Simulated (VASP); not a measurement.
# ZnGe4 (Pm-3m) in VASP: single point with PBE

Aim: the single point of ZnGe4 with PBE.

All numbers are computed with VASP 6.6.1; they aren't measurements. Logs are shortened: lines on timing, memory, paths and dates and some standing lists are left out, and cuts for length are marked.

## Step 1: The cell of the first run

Symmetry: Pm-3m, No. 221, cubic system. Conventional cell: a = 4.849 Å, b = 4.849 Å, c = 4.849 Å, α = 90.00°, β = 90.00°, γ = 90.00°. Within 3.2 Å of Zn (site symmetry m-3m) lie 6 Ge at 2.42 Å. Within 3.2 Å of Ge (site symmetry 4/mmm) lie 2 Zn at 2.42 Å. Within 4.5 Å of Ge (site symmetry m-3m) lie 12 Ge at 3.43 Å and 8 Zn at 4.20 Å.

The cell was generated, and may not be a known phase.

## Step 2: Single point, PBE

Input file INCAR:

```
SYSTEM = ZnGe4
PREC = Accurate
ENCUT = 500
EDIFF = 1E-6
ISMEAR = 0
SIGMA = 0.2
LREAL = .FALSE.
LASPH = .TRUE.
NELM = 120
ALGO = Normal
ISIF = 2
LWAVE = .FALSE.
LCHARG = .FALSE.
GGA = PE
NBANDS = 42
GGA_COMPAT = .FALSE.
```

Input file KPOINTS:

```
Automatic mesh
0
G
  4 4 4
  0 0 0
```

Input file POSCAR:

```
ZnGe4
1.0
    4.8492275188      0.0000000000      0.0000000000
    0.0000000000      4.8492275188      0.0000000000
    0.0000000000      0.0000000000      4.8492275188
Zn Ge
1 4
Direct
    0.0000000000      0.0000000000      0.0000000000
    0.5000000000      0.0000000000      0.0000000000
    0.0000000000      0.5000000000      0.0000000000
    0.0000000000      0.0000000000      0.5000000000
    0.5000000000      0.5000000000      0.5000000000
```

Potentials or basis: VASP PAW PBE potentials, release 64 (Zn, Ge_d).

Run with:

```console
> cat potpaw_PBE.64/Zn/POTCAR potpaw_PBE.64/Ge_d/POTCAR > POTCAR
> mpirun -np 1 vasp_std > vasp.out
```

OUTCAR:

```text
SYSTEM = ZnGe4
   PREC = Accurate
   ENCUT = 500
   EDIFF = 1E-6
   ISMEAR = 0
   LREAL = .FALSE.
   LASPH = .TRUE.
   NELM = 120
   ISIF = 2
   GGA = PE

 ion  position               nearest neighbor table
   1  0.000  0.000  0.000-   2 2.42   3 2.42   4 2.42   4 2.42   3 2.42   2 2.42
   2  0.500  0.000  0.000-   1 2.42   1 2.42
   3  0.000  0.500  0.000-   1 2.42   1 2.42
   4  0.000  0.000  0.500-   1 2.42   1 2.42
   5  0.500  0.500  0.500-

  LATTYP: Found a simple cubic cell.
 ALAT       =     4.8492275188

  Lattice vectors:

 A1 = (   4.8492275188,   0.0000000000,   0.0000000000)
 A2 = (   0.0000000000,   4.8492275188,   0.0000000000)
 A3 = (   0.0000000000,   0.0000000000,   4.8492275188)

Analysis of symmetry for initial positions (statically):
=====================================================================
 Subroutine PRICEL returns:
 Original cell was already a primitive cell.

 Routine SETGRP: Setting up the symmetry group for a
 simple cubic supercell.

 Subroutine GETGRP returns: Found 48 space group operations
 (whereof 48 operations were pure point group operations)
 out of a pool of 48 trial point group operations.

The static configuration has the point symmetry O_h .

Analysis of symmetry for dynamics (positions and initial velocities):
=====================================================================
 Subroutine PRICEL returns:
 Original cell was already a primitive cell.

 Routine SETGRP: Setting up the symmetry group for a
 simple cubic supercell.

 Subroutine GETGRP returns: Found 48 space group operations
 (whereof 48 operations were pure point group operations)
 out of a pool of 48 trial point group operations.

The dynamic configuration has the point symmetry O_h .

 Subroutine INISYM returns: Found 48 space group operations
 (whereof 48 operations are pure point group operations),
 and found     1 'primitive' translations

----------------------------------------------------------------------------------------

                                     Primitive cell

  volume of cell :     114.0296

  direct lattice vectors                    reciprocal lattice vectors
     4.849227519  0.000000000  0.000000000     0.206218412  0.000000000  0.000000000
     0.000000000  4.849227519  0.000000000     0.000000000  0.206218412  0.000000000
     0.000000000  0.000000000  4.849227519     0.000000000  0.000000000  0.206218412

  length of vectors
     4.849227519  4.849227519  4.849227519     0.206218412  0.206218412  0.206218412

  position of ions in fractional coordinates (direct lattice)
     0.000000000  0.000000000  0.000000000
     0.500000000  0.000000000  0.000000000
     0.000000000  0.500000000  0.000000000
     0.000000000  0.000000000  0.500000000
     0.500000000  0.500000000  0.500000000

  ion indices of the primitive-cell ions
   primitive index   ion index
                 1           1
                 2           2
                 3           3
                 4           4
                 5           5

----------------------------------------------------------------------------------------

 KPOINTS: Automatic mesh

Automatic generation of k-mesh.
 Grid dimensions read from file:
 generate k-points for:    4    4    4

 Generating k-lattice:

  Cartesian coordinates                     Fractional coordinates (reciprocal lattice)
     0.051554603  0.000000000  0.000000000     0.250000000  0.000000000  0.000000000
     0.000000000  0.051554603  0.000000000     0.000000000  0.250000000  0.000000000
     0.000000000  0.000000000  0.051554603     0.000000000  0.000000000  0.250000000

  Length of vectors
     0.051554603  0.051554603  0.051554603

  Shift w.r.t. Gamma in fractional coordinates (k-lattice)
     0.000000000  0.000000000  0.000000000

 Subroutine IBZKPT returns following result:
 ===========================================

 Found     10 irreducible k-points:

 Following reciprocal coordinates:
            Coordinates               Weight
  0.000000  0.000000  0.000000      1.000000
  0.250000  0.000000  0.000000      6.000000
  0.500000  0.000000  0.000000      3.000000
  0.250000  0.250000  0.000000     12.000000
  0.500000  0.250000  0.000000     12.000000
  0.500000  0.500000  0.000000      3.000000
  0.250000  0.250000  0.250000      8.000000
  0.500000  0.250000  0.250000     12.000000
  0.500000  0.500000  0.250000      6.000000
  0.500000  0.500000  0.500000      1.000000
   k-points           NKPTS =     10   k-points in BZ     NKDIM =     10   number of bands    NBANDS=     42
   number of dos      NEDOS =    301   number of ions     NIONS =      5
   total plane-waves  NPLWV =  46656
   dimension x,y,z NGX =    36 NGY =   36 NGZ =   36
   dimension x,y,z NGXF=    72 NGYF=   72 NGZF=   72
   ions per type =               1   4
   NGX,Y,Z   is equivalent  to a cutoff of  12.34, 12.34, 12.34 a.u.
   NGXF,Y,Z  is equivalent  to a cutoff of  24.68, 24.68, 24.68 a.u.
 SYSTEM =  ZnGe4
   PREC   = accura    normal or accurate (medium, high low for compatibility)
   ISTART =      0    job   : 0-new  1-cont  2-samecut
   ICHARG =      2    charge: 1-file 2-atom 10-const
   ISPIN  =      1    spin polarized calculation?
   LNONCOLLINEAR =      F non collinear calculations
   LSORBIT =      F    spin-orbit coupling
   LASPH  =      T    aspherical Exc in radial PAW
   ENCUT  =  500.0 eV  36.75 Ry    6.06 a.u.   8.84  8.84  8.84*2*pi/ulx,y,z
   NELM   =    120;   NELMIN=  2; NELMDL= -5     # of ELM steps
   EDIFF  = 0.1E-05   stopping-criterion for ELM
   LREAL  =      F    real-space projection
   EDIFFG = 0.1E-04   stopping-criterion for IOM
   NSW    =      0    number of steps for IOM
   IBRION =     -1    ionic relax: 0-MD 1-quasi-New 2-CG
   NFREE  =      0    steps in history (QN), initial steepest desc. (CG)
   ISIF   =      2    stress and relaxation
   ISYM   =      2    0-nonsym 1-usesym 2-fastsym
   POTIM  = 0.5000    time-step for ionic-motion
   TEBEG  =    0.0;   TEEND  =   0.0 temperature during run
   PSTRESS=    0.0 pullay stress
   NELECT =      68.0000    total number of electrons
   NUPDOWN=      -1.0000    fix difference up-down
   EMIN   =  10.00;   EMAX   =-10.00  energy-range for DOS
   EFERMI =   0.00;   METHOD = LEGACY
   ISMEAR =     0;   SIGMA  =   0.20  broadening in eV -4-tet -1-fermi 0-gaus
   EFERMI_NEDOS =   21; number of points for ismear=-14 and -15
   IALGO  =     38    algorithm
   IMIX   =      4    mixing-type and parameters
     AMIX     =   0.40;   BMIX     =  1.00
     AMIX_MAG =   1.60;   BMIX_MAG =  1.00
  volume/ion in A,a.u.               =      22.81       153.90
  Fermi-wavevector in a.u.,A,eV,Ry     =   1.377966  2.603979 25.834619  1.898791
  Thomas-Fermi vector in A             =   2.503071
   LORBIT       =      0    0 simple, 1 ext, 2 COOP (PROOUT), +10 PAW based schemes
   GGA     = PE    functional components
   LHFCALC =     F    Hartree Fock is set to
   AEXX    =    0.0000 exact exchange contribution
   IVDW    =     0    specifies the selected vdW correction
   LEPSILON=     F    determine dielectric tensor
   LRPA    =     F    only Hartree local field effects (RPA)
 non-spin polarized calculation
 Gauss-broadening in eV      SIGMA  =   0.20
  energy-cutoff  :      500.00
  volume of cell :      114.03
 maximum number of plane-waves:      2945
 NGX is ok and might be reduce to    36
   NGX = 17   NGY = 17   NGZ = 17

 number of electron      67.9999872 magnetization

 Free energy of the ion-electron system (eV)
  ---------------------------------------------------
  ext. energy  EPLUGINS =         0.00000000
  ---------------------------------------------------
  free energy    TOTEN  =       -15.54670519 eV

  energy without entropy =      -15.47339048  energy(sigma->0) =      -15.51004783

 E-fermi :   4.0453     XC(G=0): -10.1059

 val. band max:        3.9931027116   @ k =   0.2500   0.2500   0.2500
 cond. band min:       4.0908074553   @ k =   0.5000   0.0000   0.0000
 fundamental gap:      0.0977047437
 Fermi energy:         4.0452998570

 k-point     1 :       0.0000    0.0000    0.0000
  band No.  band energies     occupation
      1     -20.7985      2.00000
      2     -20.7985      2.00000
      3     -20.7953      2.00000
      4     -20.7953      2.00000
      5     -20.7953      2.00000
      6     -20.7884      2.00000
[... 34 lines left out ...]
     41       9.0925      0.00000
     42       9.1218      0.00000

 k-point     2 :       0.2500    0.0000    0.0000
  band No.  band energies     occupation
      1     -20.7979      2.00000
      2     -20.7958      2.00000
      3     -20.7946      2.00000
      4     -20.7931      2.00000
      5     -20.7931      2.00000
      6     -20.7838      2.00000
[... 34 lines left out ...]
     41       8.2042      0.00000
     42       8.2042      0.00000

 k-point     3 :       0.5000    0.0000    0.0000
  band No.  band energies     occupation
      1     -20.7973      2.00000
      2     -20.7939      2.00000
      3     -20.7916      2.00000
      4     -20.7909      2.00000
      5     -20.7909      2.00000
      6     -20.7841      2.00000
[... 34 lines left out ...]
     41       7.1392      0.00000
     42      10.4491      0.00000

 k-point     4 :       0.2500    0.2500    0.0000
  band No.  band energies     occupation
      1     -20.7964      2.00000
      2     -20.7954      2.00000
      3     -20.7947      2.00000
      4     -20.7921      2.00000
      5     -20.7908      2.00000
      6     -20.7826      2.00000
[... 214 lines left out ...]
     41       7.6225      0.00000
     42      10.6148      0.00000

 k-point     9 :       0.5000    0.5000    0.2500
  band No.  band energies     occupation
      1     -20.7975      2.00000
      2     -20.7930      2.00000
      3     -20.7930      2.00000
      4     -20.7920      2.00000
      5     -20.7895      2.00000
      6     -20.7874      2.00000
[... 34 lines left out ...]
     41       8.1197      0.00000
     42      10.8788      0.00000

 k-point    10 :       0.5000    0.5000    0.5000
  band No.  band energies     occupation
      1     -20.7992      2.00000
      2     -20.7935      2.00000
      3     -20.7935      2.00000
      4     -20.7935      2.00000
      5     -20.7882      2.00000
      6     -20.7882      2.00000
[... 34 lines left out ...]
     41       8.2697      0.00000
     42      10.4142      0.00000

------------------------ aborting loop because EDIFF is reached ----------------------------------------

  FORCE on cell =-STRESS in cart. coord.  units (eV):
  Direction    XX          YY          ZZ          XY          YZ          ZX
  --------------------------------------------------------------------------------------
  -------------------------------------------------------------------------------------
  Total        0.2594601      0.2594601      0.2594601     -0.0000000     -0.0000000      0.0000000
  in kB        3.6455529      3.6455529      3.6455529     -0.0000000     -0.0000000      0.0000000
  external PRESSURE =       3.6455529 kB  Pullay stress =       0.0000000 kB

 VOLUME and BASIS-vectors are now :
 -----------------------------------------------------------------------------
  energy-cutoff  :      500.00
  volume of cell :      114.03
      direct lattice vectors                 reciprocal lattice vectors
     4.849227519  0.000000000  0.000000000     0.206218412  0.000000000  0.000000000
     0.000000000  4.849227519  0.000000000     0.000000000  0.206218412  0.000000000
     0.000000000  0.000000000  4.849227519     0.000000000  0.000000000  0.206218412

 POSITION                                       TOTAL-FORCE (eV/Angst)
 -----------------------------------------------------------------------------------
      0.00000      0.00000      0.00000         0.000000      0.000000      0.000000
      2.42461      0.00000      0.00000         0.000000      0.000000      0.000000
      0.00000      2.42461      0.00000         0.000000      0.000000      0.000000
      0.00000      0.00000      2.42461         0.000000      0.000000      0.000000
      2.42461      2.42461      2.42461         0.000000      0.000000      0.000000
 -----------------------------------------------------------------------------------
    total drift:                                0.000000      0.000000     -0.000000

  FREE ENERGIE OF THE ION-ELECTRON SYSTEM (eV)
  ---------------------------------------------------
  free  energy   TOTEN  =       -15.5467051875 eV

  energy  without entropy=      -15.4733904789  energy(sigma->0) =      -15.51004783
```

Run time: 32 s. Hardware: 1 thread of Intel Xeon (Emerald Rapids), shared host; peak memory 0.21 GiB.

What came out:

```yaml
Free_energy: -15.5467 eV
Pressure: 0.4 GPa
Band_gap_on_the_k_mesh: zero (bands 34 and 35 overlap by 4.00 eV)
```

The gap in the log of VASP goes by the Fermi energy; the results here count the filled bands.